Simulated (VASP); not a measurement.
Write the native input for VASP 6.6.1 that does the following.

* Task: single point
* Functional: PBE
* Potentials or basis: VASP PAW PBE potentials, release 64 (In_d, As)
* Cutoff: 520 eV
* k mesh: 2 × 2 × 2
* Occupations: fermi-dirac, width 0.039 eV
* Spin: no spin polarisation
* Dipole correction: no
* Further INCAR settings: LREAL = Auto; ALGO = Normal; EDIFF = 1e-06; NBANDS = 86

The structure of InAs lies in POSCAR:

```
InAs
1.0
    7.0730821581      0.0000000000      0.0000000000
    0.0000000000      7.0730821581      0.0000000000
    0.0000000000      0.0000000000      7.0730821581
In As
8 8
Direct
   -0.0006520495      0.0014779978      0.0018628371
   -0.0048687403     -0.0037588988      0.5013520161
   -0.0083050074      0.5052252922     -0.0010162472
   -0.0024942450      0.4988433502      0.5008783895
    0.5119161518     -0.0027172030      0.0037106878
    0.5058786142      0.0018228263      0.4959785454
    0.5002420332      0.4981576520     -0.0008825007
    0.5035458263      0.4995809353      0.4971176527
    0.2516396615      0.2477546508      0.2486204685
    0.2521497644      0.2516676550      0.7499601845
    0.2439295856      0.7511989655      0.2545403771
    0.2538218785      0.7525597584      0.7486952479
    0.7443757732      0.2468072562      0.2544302413
    0.7416786463      0.2490856123      0.7461334227
    0.7537090452      0.7526638149      0.2494304407
    0.7506311791      0.7503591619      0.7497201194
```

One way to write it, as run:

INCAR

```
  PREC = Accurate
  ENCUT = 520
  EDIFF = 1E-6
  ISMEAR = -1
  SIGMA = 0.039
  LREAL = Auto
  LASPH = T
  NELM = 80
  ALGO = Normal
  ISIF = 2
  LWAVE = F
  LCHARG = T
  GGA = PE
  LELF = T
  LVHAR = T
  NBANDS = 86
```

KPOINTS

```
Automatic mesh
0
Gamma
  2 2 2
```

Potentials or basis: VASP PAW PBE potentials, release 64 (In_d, As).

The run is started by

```sh
$ cat potpaw_PBE.64/In_d/POTCAR potpaw_PBE.64/As/POTCAR > POTCAR
$ mpirun -np 1 vasp_std > vasp.out
```

Results of the run:

| Property | Result |
| --- | --- |
| Pressure | 2.6 GPa |
| Largest force | 0.259 eV/Å |
| Band gap on the k mesh | zero (band 72 reaches 7.92 eV, above the bottom of band 73 at 6.92 eV) |

Caveat: the k points lie up to 0.44 Å⁻¹ apart; spin-orbit coupling is left out, which moves the levels of the heavy elements.

Wall time 6.9 min on 1 thread of Intel(R) Xeon(R) Platinum 8259CL CPU @ 2.50GHz (Skylake/Cascade Lake), on a shared host, peak memory 0.45 GiB.
